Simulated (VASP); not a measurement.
Input of a VASP 6.6.1 run:

INCAR

```
SYSTEM = KFeAs2
ALGO = Normal
EDIFF = 1E-6
ENCUT = 520
GGA = PE
ISIF = 2
ISMEAR = -1
LASPH = .TRUE.
LCHARG = .FALSE.
LREAL = .FALSE.
LWAVE = .FALSE.
NBANDS = 22
NELM = 80
PREC = Accurate
SIGMA = 0.05
```

File KPOINTS:

```
k-points
0
G
  9 9 9
  0 0 0
```

POSCAR

```
KFeAs2
1.0
   -1.9803680000      1.9803680000      6.3830190000
    1.9803680000     -1.9803680000      6.3830190000
    1.9803680000      1.9803680000     -6.3830190000
As Fe K
2 1 1
Direct
    0.3307380000      0.3307380000      0.0000000000
    0.6692620000      0.6692620000      0.0000000000
    0.2500000000      0.7500000000      0.5000000000
    0.0000000000      0.0000000000      0.0000000000
```

Potentials or basis: VASP PAW PBE potentials, release 64 (As, Fe, K_sv).

Command:

```bash
$ cat potpaw_PBE.64/As/POTCAR potpaw_PBE.64/Fe/POTCAR potpaw_PBE.64/K_sv/POTCAR > POTCAR
$ mpirun -np 1 vasp_std > vasp.out
```

Task: Estimate the pressure.

Result: 0.0 GPa.

Task: Predict the band gap on the k mesh.

Result: Zero (an odd number of electrons rules out a gap without spin polarisation).

Stress tensor (GPa, compression positive):
```
-0.07  0.00  0.00
 0.00 -0.07  0.00
 0.00  0.00  0.01
```

Caveat: the run has no spin polarisation. Spin polarisation is off, so any magnetic state and its effect on volume and gap are missing.

Cost: the PBE single point behind this (4 atoms in its input) took 8.5 min (wall time) on one MPI rank of Intel Xeon Platinum 8375C (Ice Lake). The host was shared with other jobs, which can slow a run.
